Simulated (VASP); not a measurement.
A run of VASP 6.6.1:

The input INCAR:

```
SYSTEM = Ir
PREC = Accurate ; ENCUT = 520
EDIFF = 1E-6 ; ISMEAR = 0
SIGMA = 0.15 ; LREAL = .FALSE.
LASPH = .TRUE. ; NELM = 80
ALGO = Fast ; ISIF = 2
LWAVE = .FALSE. ; LCHARG = .TRUE.
GGA = PE ; LELF = .TRUE.
LVHAR = .TRUE. ; NBANDS = 46
```

KPOINTS

```
regular mesh
0
G
  12 12 12
  0 0 0
```

The input POSCAR:

```
Ir
1.0
   -3.8394000000     -3.8394000000      0.0000000000
   -3.8394000000      0.0000000000     -3.8394000000
    0.0000000000     -3.8394000000     -3.8394000000
Ir
8
Direct
    0.5000000000      0.5000000000      0.5000000000
    0.0000000000      0.5000000000      0.5000000000
    0.5000000000      0.0000000000      0.5000000000
    0.0000000000      0.0000000000      0.5000000000
    0.5000000000      0.5000000000      0.0000000000
    0.0000000000      0.5000000000      0.0000000000
    0.5000000000      0.0000000000      0.0000000000
    0.0000000000      0.0000000000      0.0000000000
```

Potentials or basis: VASP PAW PBE potentials, release 64 (Ir).

Run with:

```console
$ cat potpaw_PBE.64/Ir/POTCAR > POTCAR
$ mpirun -np 1 vasp_std > vasp.out
```

Hardware: 1 thread of Intel(R) Xeon(R) Platinum 8259CL CPU @ 2.50GHz (Skylake/Cascade Lake), with other jobs on the host.

How long does it take, and how much memory?

Run time: 9.9 min on 1 thread of Intel(R) Xeon(R) Platinum 8259CL CPU @ 2.50GHz (Skylake/Cascade Lake), on a shared host, peak memory 0.41 GiB. Counts: scf iterations 18, k points 72.
